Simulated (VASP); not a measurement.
# Ir (P6_3/mmc) in VASP: notebook

Ir is run at these levels: PBE; tasks: single point.

Everything below comes from runs of VASP 6.6.1. Logs are shortened: lines on timing, memory, paths and dates and some standing lists are left out, and cuts for length are marked.

**1. The cell of the first run**

The structure is hexagonal, space group P6_3/mmc (No. 194). The conventional cell has a = 2.688 Å, b = 2.688 Å, c = 8.730 Å, α = 90.00°, β = 90.00°, γ = 120.00°. Within 3.5 Å of Ir (site symmetry -3m) lie 12 Ir at 2.68 to 2.69 Å. Ir (site symmetry -6m2) has 12 Ir at 2.68 to 2.69 Å within 3.5 Å.

This isn't the form of Ir at room conditions, which is fcc.

**2. Single point, PBE**

File INCAR:

```
PREC = Accurate
ENCUT = 520
EDIFF = 1E-7
ISMEAR = 0
SIGMA = 0.1
LREAL = F
LASPH = T
NELM = 60
ALGO = Normal
ISIF = 2
LWAVE = F
LCHARG = T
GGA = PE
LELF = T
LVHAR = T
NBANDS = 26
```

File KPOINTS:

```
regular mesh
0
Gamma
  6 6 2
```

File POSCAR:

```
Ir
1.0
    2.6877098022      0.0000000000      0.0000000000
   -1.3438549011      2.3276249667      0.0000000000
    0.0000000000      0.0000000000      8.7303467939
Ir
4
Direct
    0.0000000000      0.0000000000      0.0000000000
    0.3333333333      0.6666666667      0.2500000000
    0.0000000000      0.0000000000      0.5000000000
    0.6666666667      0.3333333333      0.7500000000
```

Potentials or basis: VASP PAW PBE potentials, release 64 (Ir).

Run with:

```bash
cat potpaw_PBE.64/Ir/POTCAR > POTCAR
mpirun -np 1 vasp_std > vasp.out
```

OUTCAR:

```text
PREC = Accurate
   ENCUT = 520
   EDIFF = 1E-7
   ISMEAR = 0
   LREAL = F
   LASPH = T
   NELM = 60
   ISIF = 2
   GGA = PE

 ion  position               nearest neighbor table
   1  0.000  0.000  0.000-   2 2.68   4 2.68   2 2.68   4 2.68   4 2.68   2 2.68
   2  0.333  0.667  0.250-   1 2.68   3 2.68   1 2.68   3 2.68   1 2.68   3 2.68
   3  0.000  0.000  0.500-   2 2.68   4 2.68   2 2.68   4 2.68   4 2.68   2 2.68
   4  0.667  0.333  0.750-   1 2.68   3 2.68   1 2.68   3 2.68   1 2.68   3 2.68

  LATTYP: Found a hexagonal cell.
 ALAT       =     2.6877098022
 C/A-ratio  =     3.2482475551

  Lattice vectors:

 A1 = (   2.6877098022,   0.0000000000,   0.0000000000)
 A2 = (  -1.3438549011,   2.3276249667,   0.0000000000)
 A3 = (   0.0000000000,   0.0000000000,   8.7303467939)

Analysis of symmetry for initial positions (statically):
=====================================================================
 Subroutine PRICEL returns:
 Original cell was already a primitive cell.

 Routine SETGRP: Setting up the symmetry group for a
 hexagonal supercell.

 Subroutine GETGRP returns: Found 24 space group operations
 (whereof 12 operations were pure point group operations)
 out of a pool of 24 trial point group operations.

The static configuration has the point symmetry D_3d.
 The point group associated with its full space group is D_6h.

Analysis of symmetry for dynamics (positions and initial velocities):
=====================================================================
 Subroutine PRICEL returns:
 Original cell was already a primitive cell.

 Routine SETGRP: Setting up the symmetry group for a
 hexagonal supercell.

 Subroutine GETGRP returns: Found 24 space group operations
 (whereof 12 operations were pure point group operations)
 out of a pool of 24 trial point group operations.

The dynamic configuration has the point symmetry D_3d.
 The point group associated with its full space group is D_6h.

 Subroutine INISYM returns: Found 24 space group operations
 (whereof 12 operations are pure point group operations),
 and found     1 'primitive' translations

----------------------------------------------------------------------------------------

                                     Primitive cell

  volume of cell :      54.6169

  direct lattice vectors                    reciprocal lattice vectors
     2.687709802  0.000000000  0.000000000     0.372063978  0.214811238  0.000000000
    -1.343854901  2.327624967  0.000000000     0.000000000  0.429622475  0.000000000
     0.000000000  0.000000000  8.730346794     0.000000000  0.000000000  0.114542987

  length of vectors
     2.687709802  2.687709802  8.730346794     0.429622475  0.429622475  0.114542987

  position of ions in fractional coordinates (direct lattice)
     0.000000000  0.000000000  0.000000000
     0.333333333  0.666666667  0.250000000
     0.000000000  0.000000000  0.500000000
     0.666666667  0.333333333  0.750000000

  ion indices of the primitive-cell ions
   primitive index   ion index
                 1           1
                 2           2
                 3           3
                 4           4

----------------------------------------------------------------------------------------

 KPOINTS: regular mesh

Automatic generation of k-mesh.
 Grid dimensions read from file:
 generate k-points for:    6    6    2

 Generating k-lattice:

  Cartesian coordinates                     Fractional coordinates (reciprocal lattice)
     0.062010663  0.035801873  0.000000000     0.166666667  0.000000000  0.000000000
     0.000000000  0.071603746  0.000000000     0.000000000  0.166666667  0.000000000
     0.000000000  0.000000000  0.057271494     0.000000000  0.000000000  0.500000000

  Length of vectors
     0.071603746  0.071603746  0.057271494

  Shift w.r.t. Gamma in fractional coordinates (k-lattice)
     0.000000000  0.000000000  0.000000000

 Subroutine IBZKPT returns following result:
 ===========================================

 Found     14 irreducible k-points:

 Following reciprocal coordinates:
            Coordinates               Weight
  0.000000  0.000000  0.000000      1.000000
  0.166667  0.000000  0.000000      6.000000
  0.333333  0.000000  0.000000      6.000000
  0.500000  0.000000  0.000000      3.000000
  0.166667  0.166667  0.000000      6.000000
  0.333333  0.166667  0.000000     12.000000
  0.333333  0.333333  0.000000      2.000000
  0.000000  0.000000  0.500000      1.000000
  0.166667  0.000000  0.500000      6.000000
  0.333333  0.000000  0.500000      6.000000
  0.500000  0.000000  0.500000      3.000000
  0.166667  0.166667  0.500000      6.000000
  0.333333  0.166667  0.500000     12.000000
  0.333333  0.333333  0.500000      2.000000
   k-points           NKPTS =     14   k-points in BZ     NKDIM =     14   number of bands    NBANDS=     26
   number of dos      NEDOS =    301   number of ions     NIONS =      4
   total plane-waves  NPLWV =  28000
   dimension x,y,z NGX =    20 NGY =   20 NGZ =   70
   dimension x,y,z NGXF=    40 NGYF=   40 NGZF=  140
   ions per type =               4
   NGX,Y,Z   is equivalent  to a cutoff of  12.37, 12.37, 13.33 a.u.
   NGXF,Y,Z  is equivalent  to a cutoff of  24.74, 24.74, 26.66 a.u.
 SYSTEM =  unknown system
   PREC   = accura    normal or accurate (medium, high low for compatibility)
   ISTART =      0    job   : 0-new  1-cont  2-samecut
   ICHARG =      2    charge: 1-file 2-atom 10-const
   ISPIN  =      1    spin polarized calculation?
   LNONCOLLINEAR =      F non collinear calculations
   LSORBIT =      F    spin-orbit coupling
   LASPH  =      T    aspherical Exc in radial PAW
   ENCUT  =  520.0 eV  38.22 Ry    6.18 a.u.   5.00  5.00 16.23*2*pi/ulx,y,z
   NELM   =     60;   NELMIN=  2; NELMDL= -5     # of ELM steps
   EDIFF  = 0.1E-06   stopping-criterion for ELM
   LREAL  =      F    real-space projection
   EDIFFG = 0.1E-05   stopping-criterion for IOM
   NSW    =      0    number of steps for IOM
   IBRION =     -1    ionic relax: 0-MD 1-quasi-New 2-CG
   NFREE  =      0    steps in history (QN), initial steepest desc. (CG)
   ISIF   =      2    stress and relaxation
   ISYM   =      2    0-nonsym 1-usesym 2-fastsym
   POTIM  = 0.5000    time-step for ionic-motion
   TEBEG  =    0.0;   TEEND  =   0.0 temperature during run
   PSTRESS=    0.0 pullay stress
   NELECT =      36.0000    total number of electrons
   NUPDOWN=      -1.0000    fix difference up-down
   EMIN   =  10.00;   EMAX   =-10.00  energy-range for DOS
   EFERMI =   0.00;   METHOD = LEGACY
   ISMEAR =     0;   SIGMA  =   0.10  broadening in eV -4-tet -1-fermi 0-gaus
   EFERMI_NEDOS =   21; number of points for ismear=-14 and -15
   IALGO  =     38    algorithm
   IMIX   =      4    mixing-type and parameters
     AMIX     =   0.40;   BMIX     =  1.00
     AMIX_MAG =   1.60;   BMIX_MAG =  1.00
  volume/ion in A,a.u.               =      13.65        92.14
  Fermi-wavevector in a.u.,A,eV,Ry     =   1.424733  2.692354 27.617964  2.029863
  Thomas-Fermi vector in A             =   2.545192
   LORBIT       =      0    0 simple, 1 ext, 2 COOP (PROOUT), +10 PAW based schemes
   GGA     = PE    functional components
   LHFCALC =     F    Hartree Fock is set to
   AEXX    =    0.0000 exact exchange contribution
   IVDW    =     0    specifies the selected vdW correction
   LEPSILON=     F    determine dielectric tensor
   LRPA    =     F    only Hartree local field effects (RPA)
 non-spin polarized calculation
 Gauss-broadening in eV      SIGMA  =   0.10
  energy-cutoff  :      520.00
  volume of cell :       54.62
 maximum number of plane-waves:      1491
 NGX is ok and might be reduce to    20

 number of electron      36.0000001 magnetization

 Free energy of the ion-electron system (eV)
  ---------------------------------------------------
  ext. energy  EPLUGINS =         0.00000000
  ---------------------------------------------------
  free energy    TOTEN  =       -34.80979536 eV

  energy without entropy =      -34.76625972  energy(sigma->0) =      -34.78802754

 E-fermi :  10.9775     XC(G=0): -14.2010

 val. band max:       10.9554974582   @ k =   0.5000   0.0000   0.5000
 cond. band min:      10.9898070432   @ k =   0.1667   0.1667   0.5000
 fundamental gap:      0.0343095850
 Fermi energy:        10.9775357906

 k-point     1 :       0.0000    0.0000    0.0000
  band No.  band energies     occupation
      1      -0.4730      2.00000
      2       1.8335      2.00000
      3       1.8357      2.00000
      4       2.5749      2.00000
      5       6.4016      2.00000
      6       6.4270      2.00000
[... 18 lines left out ...]
     25      18.6343      0.00000
     26      24.0317      0.00000

 k-point     2 :       0.1667    0.0000    0.0000
  band No.  band energies     occupation
      1       0.5977      2.00000
      2       2.7558      2.00000
      3       2.7639      2.00000
      4       3.4815      2.00000
      5       5.4417      2.00000
      6       5.7935      2.00000
[... 18 lines left out ...]
     25      18.2836      0.00000
     26      25.3538      0.00000

 k-point     3 :       0.3333    0.0000    0.0000
  band No.  band energies     occupation
      1       2.5334      2.00000
      2       3.1310      2.00000
      3       3.3559      2.00000
      4       3.8882      2.00000
      5       4.7995      2.00000
      6       4.8425      2.00000
[... 18 lines left out ...]
     25      18.8861      0.00000
     26      21.2069      0.00000

 k-point     4 :       0.5000    0.0000    0.0000
  band No.  band energies     occupation
      1       2.5769      2.00000
      2       2.6747      2.00000
      3       3.1581      2.00000
      4       3.8403      2.00000
      5       4.3013      2.00000
      6       4.8731      2.00000
[... 18 lines left out ...]
     25      18.9547      0.00000
     26      19.0148      0.00000

 k-point     5 :       0.1667    0.1667    0.0000
  band No.  band energies     occupation
      1       2.3788      2.00000
      2       3.6491      2.00000
      3       3.6769      2.00000
      4       4.6110      2.00000
      5       5.0504      2.00000
      6       5.1690      2.00000
[... 18 lines left out ...]
     25      18.4271      0.00000
     26      23.9749      0.00000

 k-point     6 :       0.3333    0.1667    0.0000
  band No.  band energies     occupation
      1       3.3150      2.00000
      2       3.3636      2.00000
      3       4.0939      2.00000
      4       4.6456      2.00000
      5       4.8267      2.00000
      6       4.9993      2.00000
[... 18 lines left out ...]
     25      19.5997      0.00000
     26      20.0303      0.00000

 k-point     7 :       0.3333    0.3333    0.0000
  band No.  band energies     occupation
      1       4.4567      2.00000
      2       4.4567      2.00000
      3       4.4606      2.00000
      4       4.6396      2.00000
      5       4.6396      2.00000
      6       4.9825      2.00000
[... 18 lines left out ...]
     25      19.3764      0.00000
     26      20.0038      0.00000

 k-point     8 :       0.0000    0.0000    0.5000
  band No.  band energies     occupation
      1       0.2349      2.00000
      2       0.2349      2.00000
      3       2.5856      2.00000
      4       2.5856      2.00000
      5       6.6191      2.00000
      6       6.6191      2.00000
[... 18 lines left out ...]
     25      21.4763      0.00000
     26      21.4763      0.00000

 k-point     9 :       0.1667    0.0000    0.5000
  band No.  band energies     occupation
      1       1.2289      2.00000
      2       1.2289      2.00000
      3       3.5472      2.00000
      4       3.5472      2.00000
      5       5.8366      2.00000
      6       5.8366      2.00000
[... 18 lines left out ...]
     25      21.5660      0.00000
     26      21.5660      0.00000

 k-point    10 :       0.3333    0.0000    0.5000
  band No.  band energies     occupation
      1       2.7799      2.00000
      2       2.7799      2.00000
      3       3.7748      2.00000
      4       3.7748      2.00000
      5       4.4139      2.00000
      6       4.4139      2.00000
[... 18 lines left out ...]
     25      20.9495      0.00000
     26      20.9495      0.00000

 k-point    11 :       0.5000    0.0000    0.5000
  band No.  band energies     occupation
      1       3.1069      2.00000
      2       3.1069      2.00000
      3       3.1627      2.00000
      4       3.1627      2.00000
      5       3.8044      2.00000
      6       3.8044      2.00000
[... 18 lines left out ...]
     25      18.9844      0.00000
     26      18.9844      0.00000

 k-point    12 :       0.1667    0.1667    0.5000
  band No.  band energies     occupation
      1       2.7127      2.00000
      2       2.7127      2.00000
      3       4.7051      2.00000
      4       4.7051      2.00000
      5       4.8692      2.00000
      6       4.8692      2.00000
[... 18 lines left out ...]
     25      21.7787      0.00000
     26      21.7787      0.00000

 k-point    13 :       0.3333    0.1667    0.5000
  band No.  band energies     occupation
      1       3.6954      2.00000
      2       3.6954      2.00000
      3       3.8890      2.00000
      4       3.8890      2.00000
      5       4.4702      2.00000
      6       4.4702      2.00000
[... 18 lines left out ...]
     25      19.0127      0.00000
     26      19.0127      0.00000

 k-point    14 :       0.3333    0.3333    0.5000
  band No.  band energies     occupation
      1       4.1035      2.00000
      2       4.1035      2.00000
      3       4.7069      2.00000
      4       4.7069      2.00000
      5       5.2243      2.00000
      6       5.2243      2.00000
[... 18 lines left out ...]
     25      17.8893      0.00000
     26      17.8893      0.00000

------------------------ aborting loop because EDIFF is reached ----------------------------------------

  FORCE on cell =-STRESS in cart. coord.  units (eV):
  Direction    XX          YY          ZZ          XY          YZ          ZX
  --------------------------------------------------------------------------------------
  -------------------------------------------------------------------------------------
  Total        9.9445734      9.9445734      7.5349172      0.0000000      0.0000000     -0.0000000
  in kB      291.7224563    291.7224563    221.0355819      0.0000000      0.0000000     -0.0000000
  external PRESSURE =     268.1601648 kB  Pullay stress =       0.0000000 kB

 VOLUME and BASIS-vectors are now :
 -----------------------------------------------------------------------------
  energy-cutoff  :      520.00
  volume of cell :       54.62
      direct lattice vectors                 reciprocal lattice vectors
     2.687709802  0.000000000  0.000000000     0.372063978  0.214811238  0.000000000
    -1.343854901  2.327624967  0.000000000     0.000000000  0.429622475  0.000000000
     0.000000000  0.000000000  8.730346794     0.000000000  0.000000000  0.114542987

 POSITION                                       TOTAL-FORCE (eV/Angst)
 -----------------------------------------------------------------------------------
      0.00000      0.00000      0.00000         0.000000      0.000000      0.000000
     -0.00000      1.55175      2.18259        -0.000000      0.000000      0.000000
      0.00000      0.00000      4.36517         0.000000      0.000000      0.000000
      1.34385      0.77587      6.54776         0.000000     -0.000000      0.000000
 -----------------------------------------------------------------------------------
    total drift:                                0.000000     -0.000000      0.000000

  FREE ENERGIE OF THE ION-ELECTRON SYSTEM (eV)
  ---------------------------------------------------
  free  energy   TOTEN  =       -34.8097953565 eV

  energy  without entropy=      -34.7662597161  energy(sigma->0) =      -34.78802754
```

Wall time 11 s (1 thread of Intel Xeon 6975P-C (Granite Rapids), shared host); peak memory 0.17 GiB.

Results:

```yaml
Free_energy: -34.8098 eV
Pressure: 26.8 GPa
Band_gap_on_the_k_mesh: zero (bands 18 and 19 overlap by 2.64 eV)
```

Levels at points of the mesh, in eV from the Fermi level:
```
           k point  band 14  band 15  band 16  band 17  band 18  band 19  band 20  band 21  band 22  band 23
(0.00, 0.00, 0.00)    -3.41    -3.41    -1.87    -1.87    -1.06    -1.06    -0.77    -0.31    -0.31     0.82
(0.50, 0.00, 0.00)    -0.14     0.88     1.00     1.03     1.04     1.21     1.44     1.45     1.46     4.13
(0.00, 0.00, 0.50)    -3.72    -2.77    -2.77    -1.42    -1.42    -1.42    -1.42     0.28     0.28     0.28
(0.50, 0.00, 0.50)    -1.76    -0.02    -0.02     1.08     1.08     1.41     1.41     2.86     2.86     3.80
```

Caveat: the k points lie up to 0.45 Å⁻¹ apart, too coarse for converged energies and pressures of a metal; spin-orbit coupling is left out, which moves the levels of the heavy elements.

**3. Single point, PBE**

This run uses another cell than the first one, of 14.53 Å³/atom.

File INCAR:

```
SYSTEM = Ir
ALGO     = Fast           ! electronic algorithm
EDIFF    = 1E-6           ! SCF threshold, eV
ENCUT    = 520            ! plane-wave cutoff, eV
GGA      = PE             ! functional
ISIF     = 2              ! what is computed and relaxed
ISMEAR   = 0              ! smearing method
LASPH    = .True.         ! aspherical terms in the spheres
LCHARG   = .True.         ! write CHGCAR
LELF     = .True.         ! ELF
LREAL    = .False.        ! projectors in reciprocal space
LVHAR    = .True.       
LWAVE    = .False.        ! write WAVECAR
NBANDS   = 26             ! bands
NELM     = 60             ! most SCF steps
PREC     = Accurate       ! precision mode
SIGMA    = 0.1            ! smearing width, eV
```

File KPOINTS:

```
k-points
0
Gamma
  18 18 6
  0 0 0
```

File POSCAR:

```
Ir
1.0
    2.7394875990      0.0000000000      0.0000000000
   -1.3697437995      2.3724658540      0.0000000000
    0.0000000000      0.0000000000      8.9400101806
Ir
4
Direct
    0.0000000000      0.0000000000      0.0000000000
    0.3333333333      0.6666666667      0.2500000000
    0.0000000000      0.0000000000      0.5000000000
    0.6666666667      0.3333333333      0.7500000000
```

Potentials or basis: VASP PAW PBE potentials, release 64 (Ir).

Run with:

```bash
cat potpaw_PBE.64/Ir/POTCAR > POTCAR
mpirun -np 1 vasp_std > vasp.out
```

Wall time 96 s (1 thread of Intel Xeon 6975P-C (Granite Rapids), shared host); peak memory 0.29 GiB.

The run converged. Its results:

| Item | Value |
| --- | --- |
| Free energy | -35.2748 eV |
| Pressure | 0.5 GPa |
| Band gap on the k mesh | zero (bands 18 and 19 overlap by 2.43 eV) |

Stress tensor (GPa, compression positive):
```
0.44 0.00 0.00
0.00 0.44 0.00
0.00 0.00 0.52
```

Levels at points of the mesh, in eV from the Fermi level:
```
           k point  band 15  band 16  band 17  band 18  band 19  band 20  band 21  band 22
(0.00, 0.00, 0.00)    -3.19    -1.73    -1.73    -1.01    -1.01    -0.71    -0.35    -0.35
(0.50, 0.00, 0.00)     0.82     0.83     0.86     0.87     0.96     1.19     1.20     1.23
(0.00, 0.00, 0.50)    -2.61    -2.61    -1.35    -1.35    -1.35    -1.35     0.19     0.19
(0.50, 0.00, 0.50)    -0.08    -0.08     0.87     0.87     1.16     1.16     2.58     2.58
```

Caveat: spin-orbit coupling is left out, which moves the levels of the heavy elements.

The gap in the log of VASP goes by the Fermi energy; the results here count the filled bands.